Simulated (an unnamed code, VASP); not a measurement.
# One calculation of ZrS, two programs

```xyz
2
Lattice="0.0000 2.6606 2.6606 2.6606 0.0000 2.6606 2.6606 2.6606 0.0000" Properties=species:S:1:pos:R:3 pbc="T T T"
Zr    0.0000    0.0000    0.0000
S     2.6606    2.6606    2.6606
```

Change from the starting cell: strain +0.030 along x and y, +0.030 along z, atoms carried along.

Alike in both runs: task single point; functional PBEsol; k mesh 20 × 20 × 20; occupations gaussian, width 0.15 eV; no spin polarisation.

```csv
,VASP,unnamed code
version,VASP 6.6.1,unnamed code
potentials or method,"VASP PAW PBE potentials, release 64 (Zr_sv, S)","scalar-relativistic, plane waves, PAW"
plane-wave cutoff (eV),520,420
valence electrons in the cell,18,18
```

The unnamed code gave:

- gap on the k mesh at the Fermi level (eV): none
- pressure (GPa): -10.8

**Question.** Which values does VASP return?

**Answer.** gap on the k mesh at the Fermi level (eV): none; pressure (GPa): -10.6.

VASP's potentials were made for PBE, not for PBEsol. A gap of «none» marks a metal or a gap that the smearing closes.

Time and hardware:

|  | VASP | unnamed code |
| --- | --- | --- |
| wall time | not given | 4.3 s |
| run on | 1 core | 2 threads |
| processor | Intel Xeon Platinum 8259CL (Skylake/Cascade Lake) | Intel Xeon at 2.7 GHz |
| launch command | `mpirun -np 1 vasp_std > vasp.out` | `dft run input.yaml --threads 2 --pin off --max-ram 5120MiB --backend cpu --events-out ev --progress --plain --runs-dir out` |

Each run was timed once on a shared host, so it is rough. A time includes anything else that the run computed. The unnamed code was a development build.
